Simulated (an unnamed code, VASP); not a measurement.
BeCdS4: VASP beside the unnamed code

```xyz
6
Lattice="3.1730 -3.3174 0.0000 3.1730 3.3174 0.0000 0.0000 0.0000 4.8326" Properties=species:S:1:pos:R:3 pbc="T T T"
Be    3.1730    0.0000    2.4163
Cd    0.0000    0.0000    0.0000
S     3.9409   -0.7962    3.2523
S     2.4052    0.7962    3.2523
S     2.4052   -0.7962    1.5803
S     3.9409    0.7962    1.5803
```

Change from the starting cell: species swapped into the RbBH4 type (C222, No. 21).

Alike in both runs: task relaxation of cell and atoms; functional PBE; k mesh 4 × 4 × 4; occupations gaussian, width 0.2 eV; no spin polarisation.

```csv
,VASP,unnamed code
version,VASP 6.6.1,unnamed code
potentials or method,"VASP PAW PBE potentials, release 64 (Be, Cd, S), cutoff 600 eV","scalar-relativistic, plane waves, PAW"
valence electrons in the cell,38,46
```

```tsv
	VASP	unnamed code	unnamed code less VASP
gap on the k mesh at the Fermi level, each at its own relaxed structure (eV)	1.01	0.76	-0.250
relaxed volume (Å³/atom)	23.04	22.83	-0.213
relaxed cell length with the largest relative difference (Å)	6.321	6.383	+0.0619
```

VASP's potentials hold 38 valence electrons a cell and the unnamed code's 46, so a difference there can come from the potentials and not from the codes.

Noted on VASP's run: the volume moved by over 15 %.

Cost of the runs:

- unnamed code: 106 s of wall time on 1 thread of an Arm Neoverse V2, started by `dft run input.yaml --threads 1 --pin off --max-ram 2560MiB --backend cpu --events-out ev --progress --plain --runs-dir out`.

Each time is that of a single run on a host shared with other jobs, which can slow it. The unnamed code's time covers its whole relaxation, of 14 steps. The unnamed code was a development build.
